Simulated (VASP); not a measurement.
Wanted: the native input for a VASP 6.6.1 run.

* Task: relaxation of the atoms
* Functional: r2SCAN
* Potentials or basis: VASP PAW PBE potentials, release 64 (Cu)
* Cutoff: 520 eV
* k mesh: 10 × 10 × 1
* Occupations: fermi-dirac, width 0.05 eV
* Spin: no spin polarisation
* Dipole correction: yes
* Atoms held fixed (from 0): [0, 1, 2]
* Further INCAR settings: ALGO = Normal; EDIFF = 1e-07; IBRION = 2; EDIFFG = -0.02; NSW = 60

System: Cu, a slab with vacuum.

```
Cu
1.0
     2.55619    0.00000    0.00000
     0.00000    2.55619    0.00000
     0.00000    0.00000   25.84500
Cu
7
Direct
  0.50000 0.50000 0.29019
  0.00000 0.00000 0.36013
  0.50000 0.50000 0.43006
  0.00000 0.00000 0.50000
  0.50000 0.50000 0.56994
  0.00000 0.00000 0.63987
  0.50000 0.50000 0.70981
```

One way to write it, as run:

POSCAR

```
Cu
1.0
    2.5561910140      0.0000000000      0.0000000000
    0.0000000000      2.5561910140      0.0000000000
    0.0000000000      0.0000000000     25.8450000000
Cu
7
Selective dynamics
Direct
    0.5000000000      0.5000000000      0.2901915264  F F F
    0.0000000000      0.0000000000      0.3601276843  F F F
    0.5000000000      0.5000000000      0.4300638421  F F F
    0.0000000000      0.0000000000      0.5000000000  T T T
    0.5000000000      0.5000000000      0.5699361579  T T T
    0.0000000000      0.0000000000      0.6398723157  T T T
    0.5000000000      0.5000000000      0.7098084736  T T T
```

INCAR.step1

```
ALGO = Normal ; DIPOL = 0.5 0.5 0.500
EDIFF = 1E-4 ; ENCUT = 520
GGA = PE ; IDIPOL = 3
ISMEAR = -1 ; KPAR = 4
LASPH = T ; LCHARG = F
LDIPOL = T ; LREAL = F
LWAVE = T ; NELM = 100
PREC = Accurate ; SIGMA = 0.05
```

INCAR.step2

```
ALGO = Normal ; DIPOL = 0.5 0.5 0.500
EDIFF = 1E-7 ; EDIFFG = -0.02
ENCUT = 520 ; IBRION = 2
IDIPOL = 3 ; ISIF = 2
ISMEAR = -1 ; ISTART = 1
KPAR = 4 ; LASPH = T
LCHARG = F ; LDIPOL = T
LMIXTAU = T ; LREAL = F
LWAVE = F ; METAGGA = R2SCAN
NELM = 100 ; NSW = 60
PREC = Accurate ; SIGMA = 0.05
```

KPOINTS

```
k-points
0
Gamma
  10 10 1
```

Potentials or basis: VASP PAW PBE potentials, release 64 (Cu).

Run with:

```sh
$ cat potpaw_PBE.64/Cu/POTCAR > POTCAR
$ cp INCAR.step1 INCAR
$ mpirun -np 4 vasp_std > vasp.out
$ cp INCAR.step2 INCAR
$ mpirun -np 4 vasp_std > vasp.out
```

It gave:

```
Energy gained by relaxing : 4.1 meV/atom
Ionic steps               : 20
Band gap on the k mesh    : zero (an odd number of electrons rules out a gap without spin polarisation)
```

Run time: 70 min on 4 MPI ranks on Intel(R) Xeon(R) Platinum 8488C (Sapphire Rapids), on a shared host, peak memory 0.37 GiB a rank.
